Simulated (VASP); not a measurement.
Fe: single point with PBE

The system is Fe.

```
Fe
1.0
     2.86600    0.00000    0.00000
     0.00000    2.86600    0.00000
     0.00000    0.00000    2.86600
Fe
2
Direct
  0.00698 0.00000 0.00000
  0.52000 0.50000 0.50000
```

```json
{"Program": "VASP 6.6.1", "Task": "single point", "Functional": "PBE", "Potentials or basis": "VASP PAW PBE potentials, release 64 (Fe)", "Cutoff": "600 eV", "k mesh": "2 × 2 × 2", "Occupations": "fermi-dirac, width 0.272114 eV", "Spin": "non-collinear spin, typed start", "Starting moments": "[[0.0, 0.0, 2.0], [0.518, 0.0, 1.932]] μB"}
```

```yaml
Pressure: 8.7 GPa
Largest_force: 0.084 eV/Å
Band_gap_on_the_k_mesh: zero (bands 16 and 17 overlap by 0.43 eV)
Net_moment: 4.65 μB per cell
Valence_electrons_inside_the_program's_atomic_spheres: Fe 7.22
```

Forces on the atoms (eV/Å):
```
Fe   0.084  0.000  0.000
Fe  -0.084  0.000  0.000
```

Stress tensor (GPa, compression positive):
```
8.50 0.00 0.00
0.00 8.82 0.00
0.00 0.00 8.82
```

Levels at points of the mesh, in eV from the Fermi level:
| k point | band 14 | band 15 | band 16 | band 17 | band 18 | band 19 |
| --- | --- | --- | --- | --- | --- | --- |
| (0.00, 0.00, 0.00) | -0.61 | -0.07 | -0.07 | -0.06 | 1.39 | 1.40 |
| (0.50, 0.00, 0.00) | -0.75 | -0.24 | -0.24 | -0.23 | -0.23 | -0.23 |
| (0.00, 0.50, 0.00) | -0.92 | -0.25 | -0.25 | -0.21 | -0.21 | -0.13 |
| (0.00, 0.00, 0.50) | -0.92 | -0.25 | -0.25 | -0.21 | -0.21 | -0.13 |
| (0.50, 0.50, 0.00) | -0.11 | 0.20 | 0.20 | 0.48 | 0.48 | 1.25 |
| (0.00, 0.50, 0.50) | -0.12 | 0.19 | 0.19 | 0.49 | 0.49 | 1.23 |
| (0.50, 0.00, 0.50) | -0.11 | 0.20 | 0.20 | 0.48 | 0.48 | 1.25 |
| (0.50, 0.50, 0.50) | -1.06 | -1.06 | -1.06 | 1.68 | 1.68 | 1.68 |

Moments on the atoms (μB; x, y, z):
```
Fe  0.29 0.00 2.22
Fe  0.30 0.00 2.22
```

It took 37 s on 1 thread of AMD EPYC (Zen 3) (shared host), peak memory 0.16 GiB.

Caveat: the k points lie up to 1.10 Å⁻¹ apart, too coarse for converged energies, forces and pressures; so wide a smearing shifts energies and pressures.
